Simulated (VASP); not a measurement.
# BaPPt (P2_13) in VASP: single point with LDA

Aim: the single point of BaPPt with LDA.

Program: VASP 6.6.1. These are calculated values, not measurements. Logs are shortened: lines on timing, memory, paths and dates and some standing lists are left out, and cuts for length are marked.

## (1) The cell of the first run

Symmetry: P2_13, No. 198, cubic system. Conventional cell: a = 6.454 Å, b = 6.454 Å, c = 6.454 Å, α = 90.00°, β = 90.00°, γ = 90.00°. Within 4.1 Å of Ba (site symmetry 3) lie 7 P at 3.11 to 3.87 Å and 7 Pt at 3.23 to 3.58 Å and 6 Ba at 3.96 Å. Within 3.3 Å of P (site symmetry 3) lie 3 Pt at 2.33 Å and 4 Ba at 3.11 to 3.23 Å. Pt (site symmetry 3) has 3 P at 2.33 Å within 3.1 Å.

## (2) Single point, LDA

INCAR reads:

```
SYSTEM = BaPPt
PREC = Accurate ; ENCUT = 570
EDIFF = 1E-6 ; ISMEAR = 0
SIGMA = 0.1 ; LREAL = .False.
LASPH = .True. ; NELM = 120
ALGO = Normal ; ISIF = 2
LWAVE = .False. ; LCHARG = .False.
GGA = CA ; NBANDS = 78
GGA_COMPAT = .False.
```

KPOINTS reads:

```
Automatic mesh
0
Gamma
  6 6 6
  0 0 0
```

POSCAR reads:

```
BaPPt
1.0
    6.4535886401      0.0000000000      0.0000000000
    0.0000000000      6.4535886401      0.0000000000
    0.0000000000      0.0000000000      6.4535886401
Ba P Pt
4 4 4
Direct
    0.6384829690      0.3615170310      0.8615170310
    0.3615170310      0.8615170310      0.6384829690
    0.1384829690      0.1384829690      0.1384829690
    0.8615170310      0.6384829690      0.3615170310
    0.5835137303      0.9164862697      0.0835137303
    0.0835137303      0.5835137303      0.9164862697
    0.9164862697      0.0835137303      0.5835137303
    0.4164862697      0.4164862697      0.4164862697
    0.1509157648      0.3490842352      0.6509157648
    0.6509157648      0.1509157648      0.3490842352
    0.8490842352      0.8490842352      0.8490842352
    0.3490842352      0.6509157648      0.1509157648
```

Potentials or basis: VASP PAW LDA potentials, release 64 (Ba_sv, P, Pt_sv_GW).

Run with:

```sh
$ cat potpaw_LDA.64/Ba_sv/POTCAR potpaw_LDA.64/P/POTCAR potpaw_LDA.64/Pt_sv_GW/POTCAR > POTCAR
$ mpirun -np 1 vasp_std > vasp.out
```

OUTCAR:

```text
SYSTEM = BaPPt
   PREC = Accurate
   ENCUT = 570
   EDIFF = 1E-6
   ISMEAR = 0
   LREAL = .False.
   LASPH = .True.
   NELM = 120
   ISIF = 2
   GGA = CA

 ion  position               nearest neighbor table
   1  0.638  0.362  0.862-   7 3.11   6 3.23   5 3.23   8 3.23  12 3.23  10 3.43  11 3.43   9 3.43
                             9 3.58  10 3.58  11 3.58   3 3.96   4 3.96   4 3.96   2 3.96   2 3.96
   2  0.362  0.862  0.638-   6 3.11   5 3.23   7 3.23   8 3.23  10 3.23   9 3.43  11 3.43  12 3.43
                            12 3.58   9 3.58  11 3.58   3 3.96   3 3.96   1 3.96   4 3.96   4 3.96
   3  0.138  0.138  0.138-   8 3.11   6 3.23   7 3.23   5 3.23  11 3.23  10 3.43   9 3.43  12 3.43
                             9 3.58  10 3.58  12 3.58   4 3.96   1 3.96   2 3.96   2 3.96   4 3.96
   4  0.862  0.638  0.362-   5 3.11   6 3.23   7 3.23   8 3.23   9 3.23  10 3.43  11 3.43  12 3.43
                            10 3.58  11 3.58  12 3.58   2 3.96   1 3.96   3 3.96   3 3.96   2 3.96
   5  0.584  0.916  0.084-  10 2.33  11 2.33  12 2.33   4 3.11   2 3.23   3 3.23   1 3.23
   6  0.084  0.584  0.916-   9 2.33  11 2.33  12 2.33   2 3.11   1 3.23   3 3.23   4 3.23
   7  0.916  0.084  0.584-   9 2.33  10 2.33  11 2.33   1 3.11   2 3.23   3 3.23   4 3.23
   8  0.416  0.416  0.416-   9 2.33  10 2.33  12 2.33   3 3.11   2 3.23   1 3.23   4 3.23
   9  0.151  0.349  0.651-   6 2.33   7 2.33   8 2.33   4 3.23   2 3.43   3 3.43   1 3.43   2 3.58
                             3 3.58   1 3.58
  10  0.651  0.151  0.349-   5 2.33   7 2.33   8 2.33   2 3.23   1 3.43   3 3.43   4 3.43   1 3.58
                             4 3.58   3 3.58
  11  0.849  0.849  0.849-   5 2.33   6 2.33   7 2.33   3 3.23   2 3.43   1 3.43   4 3.43   1 3.58
                             4 3.58   2 3.58
  12  0.349  0.651  0.151-   5 2.33   6 2.33   8 2.33   1 3.23   2 3.43   3 3.43   4 3.43   4 3.58
                             2 3.58   3 3.58

  LATTYP: Found a simple cubic cell.
 ALAT       =     6.4535886401

  Lattice vectors:

 A1 = (   6.4535886401,   0.0000000000,   0.0000000000)
 A2 = (   0.0000000000,   6.4535886401,   0.0000000000)
 A3 = (   0.0000000000,   0.0000000000,   6.4535886401)

Analysis of symmetry for initial positions (statically):
=====================================================================
 Subroutine PRICEL returns:
 Original cell was already a primitive cell.

 Routine SETGRP: Setting up the symmetry group for a
 simple cubic supercell.

 Subroutine GETGRP returns: Found 12 space group operations
 (whereof  3 operations were pure point group operations)
 out of a pool of 48 trial point group operations.

The static configuration has the point symmetry C_3 .
 The point group associated with its full space group is T   .

[... 148 lines left out ...]
   EFERMI_NEDOS =   21; number of points for ismear=-14 and -15
   IALGO  =     38    algorithm
   IMIX   =      4    mixing-type and parameters
     AMIX     =   0.40;   BMIX     =  1.00
     AMIX_MAG =   1.60;   BMIX_MAG =  1.00
  volume/ion in A,a.u.               =      22.40       151.15
  Fermi-wavevector in a.u.,A,eV,Ry     =   1.291610  2.440790 22.698020  1.668257
  Thomas-Fermi vector in A             =   2.423370
   LORBIT       =      0    0 simple, 1 ext, 2 COOP (PROOUT), +10 PAW based schemes
   GGA     = CA    functional components
   LHFCALC =     F    Hartree Fock is set to
   AEXX    =    0.0000 exact exchange contribution
   IVDW    =     0    specifies the selected vdW correction
   LEPSILON=     F    determine dielectric tensor
   LRPA    =     F    only Hartree local field effects (RPA)
 non-spin polarized calculation
 Gauss-broadening in eV      SIGMA  =   0.10
  energy-cutoff  :      570.00
  volume of cell :      268.78
 maximum number of plane-waves:      8340
   NGX = 25   NGY = 25   NGZ = 25

 number of electron     132.0000001 magnetization

 Free energy of the ion-electron system (eV)
  ---------------------------------------------------
  ext. energy  EPLUGINS =         0.00000000
  ---------------------------------------------------
  free energy    TOTEN  =       -76.10310789 eV

  energy without entropy =      -76.08110472  energy(sigma->0) =      -76.09210631

 E-fermi :   6.1872     XC(G=0): -10.9826

 val. band max:        6.1584941025   @ k =   0.3333   0.1667   0.0000
 cond. band min:       6.2077532123   @ k =   0.1667   0.1667   0.0000
 fundamental gap:      0.0492591098
 Fermi energy:         6.1871516011

 k-point     1 :       0.0000    0.0000    0.0000
  band No.  band energies     occupation
      1     -92.4107      2.00000
      2     -92.4105      2.00000
      3     -92.4105      2.00000
      4     -92.4105      2.00000
      5     -46.9560      2.00000
      6     -46.9560      2.00000
[... 1933 lines left out ...]
     77       9.5135      0.00000
     78       9.5135      0.00000

------------------------ aborting loop because EDIFF is reached ----------------------------------------

  FORCE on cell =-STRESS in cart. coord.  units (eV):
  Direction    XX          YY          ZZ          XY          YZ          ZX
  --------------------------------------------------------------------------------------
  -------------------------------------------------------------------------------------
  Total        1.3242758      1.3242758      1.3242758      0.0000000      0.0000000      0.0000000
  in kB        7.8937829      7.8937829      7.8937829      0.0000000      0.0000000      0.0000000
  external PRESSURE =       7.8937829 kB  Pullay stress =       0.0000000 kB

 VOLUME and BASIS-vectors are now :
 -----------------------------------------------------------------------------
  energy-cutoff  :      570.00
  volume of cell :      268.78
      direct lattice vectors                 reciprocal lattice vectors
     6.453588640  0.000000000  0.000000000     0.154952547  0.000000000  0.000000000
     0.000000000  6.453588640  0.000000000     0.000000000  0.154952547  0.000000000
     0.000000000  0.000000000  6.453588640     0.000000000  0.000000000  0.154952547

 POSITION                                       TOTAL-FORCE (eV/Angst)
 -----------------------------------------------------------------------------------
      4.12051      2.33308      5.55988         0.015920     -0.015920     -0.015920
      2.33308      5.55988      4.12051        -0.015920     -0.015920      0.015920
      0.89371      0.89371      0.89371         0.015920      0.015920      0.015920
      5.55988      4.12051      2.33308        -0.015920      0.015920     -0.015920
      3.76576      5.91463      0.53896        -0.000793      0.000793     -0.000793
      0.53896      3.76576      5.91463        -0.000793     -0.000793      0.000793
      5.91463      0.53896      3.76576         0.000793     -0.000793     -0.000793
      2.68783      2.68783      2.68783         0.000793      0.000793      0.000793
      0.97395      2.25285      4.20074         0.008156     -0.008156      0.008156
      4.20074      0.97395      2.25285         0.008156      0.008156     -0.008156
      5.47964      5.47964      5.47964        -0.008156     -0.008156     -0.008156
      2.25285      4.20074      0.97395        -0.008156      0.008156      0.008156
 -----------------------------------------------------------------------------------
    total drift:                               -0.000000     -0.000000     -0.000000

  FREE ENERGIE OF THE ION-ELECTRON SYSTEM (eV)
  ---------------------------------------------------
  free  energy   TOTEN  =       -76.1031078907 eV

  energy  without entropy=      -76.0811047220  energy(sigma->0) =      -76.09210631
```

OSZICAR:

```text
N       E                     dE             d eps       ncg     rms          rms(c)
DAV:   1     0.130201211661E+04    0.13020E+04   -0.81386E+04  4432   0.175E+03
DAV:   2     0.261940699681E+02   -0.12758E+04   -0.12453E+04  4648   0.468E+02
DAV:   3    -0.851098634900E+02   -0.11130E+03   -0.10768E+03  4920   0.127E+02
DAV:   4    -0.901489600018E+02   -0.50391E+01   -0.49738E+01  5288   0.236E+01
DAV:   5    -0.903056451700E+02   -0.15669E+00   -0.15588E+00  5168   0.393E+00    0.145E+02
DAV:   6    -0.794869366072E+02    0.10819E+02   -0.16978E+02  4688   0.398E+01    0.984E+01
DAV:   7    -0.767711427761E+02    0.27158E+01   -0.47215E+01  4712   0.272E+01    0.536E+01
DAV:   8    -0.763290145124E+02    0.44213E+00   -0.33516E+00  4304   0.677E+00    0.146E+01
DAV:   9    -0.760993555785E+02    0.22966E+00   -0.17605E+00  4536   0.458E+00    0.190E+00
DAV:  10    -0.761026314097E+02   -0.32758E-02   -0.11607E-01  4288   0.135E+00    0.695E-01
DAV:  11    -0.761030873332E+02   -0.45592E-03   -0.66699E-03  5048   0.248E-01    0.386E-01
DAV:  12    -0.761031176840E+02   -0.30351E-04   -0.27458E-04  4232   0.684E-02    0.731E-02
DAV:  13    -0.761031074034E+02    0.10281E-04   -0.43737E-05  4584   0.272E-02    0.946E-02
DAV:  14    -0.761031078907E+02   -0.48734E-06   -0.75699E-06  3896   0.961E-03
   1 F= -.76103108E+02 E0= -.76092106E+02  d E =-.220032E-01
```

stdout:

```text
POSCAR found type information on POSCAR BaP Pt
 POSCAR found :  3 types and      12 ions
 scaLAPACK will be used
 LDA part: xc-table for (Slater(with rela. corr.)+CA(PZ))
 , standard interpolation
 POSCAR, INCAR and KPOINTS ok, starting setup
 FFT: planning ... GRIDC
 FFT: planning ... GRID_SOFT
 FFT: planning ... GRID
 WAVECAR not read
 entering main loop
```

It took 10 min on 1 thread of Intel Xeon Platinum 8259CL at 2.50GHz (Skylake/Cascade Lake), shared host; peak memory 0.57 GiB.

Results:

* Free energy: -76.1031 eV
* Pressure: 0.8 GPa
* Largest force: 0.028 eV/Å
* Band gap on the k mesh: zero (bands 66 and 67 overlap by 0.61 eV)

Forces in eV/Å, atoms in the order of the input:
```
Ba   0.016 -0.016 -0.016
Ba  -0.016 -0.016  0.016
Ba   0.016  0.016  0.016
Ba  -0.016  0.016 -0.016
P   -0.001  0.001 -0.001
P   -0.001 -0.001  0.001
P    0.001 -0.001 -0.001
P    0.001  0.001  0.001
Pt   0.008 -0.008  0.008
Pt   0.008  0.008 -0.008
Pt  -0.008 -0.008 -0.008
Pt  -0.008  0.008  0.008
```

Levels at points of the mesh, in eV from the Fermi level:
| k point | band 63 | band 64 | band 65 | band 66 | band 67 | band 68 | band 69 | band 70 |
| --- | --- | --- | --- | --- | --- | --- | --- | --- |
| (0.00, 0.00, 0.00) | -1.89 | -1.17 | -1.17 | -0.17 | -0.17 | -0.17 | 1.61 | 1.61 |
| (0.50, 0.00, 0.00) | -1.77 | -1.77 | -0.48 | -0.48 | 0.69 | 0.69 | 0.79 | 0.79 |
| (0.50, 0.50, 0.00) | -1.51 | -1.51 | -0.22 | -0.22 | 0.93 | 0.93 | 1.34 | 1.34 |
| (0.50, 0.50, 0.50) | -0.58 | -0.58 | -0.54 | -0.54 | -0.54 | -0.54 | 1.35 | 1.35 |

Caveat: spin-orbit coupling is left out, which moves the levels of the heavy elements.

The gap in the log of VASP goes by the Fermi energy; the results here count the filled bands.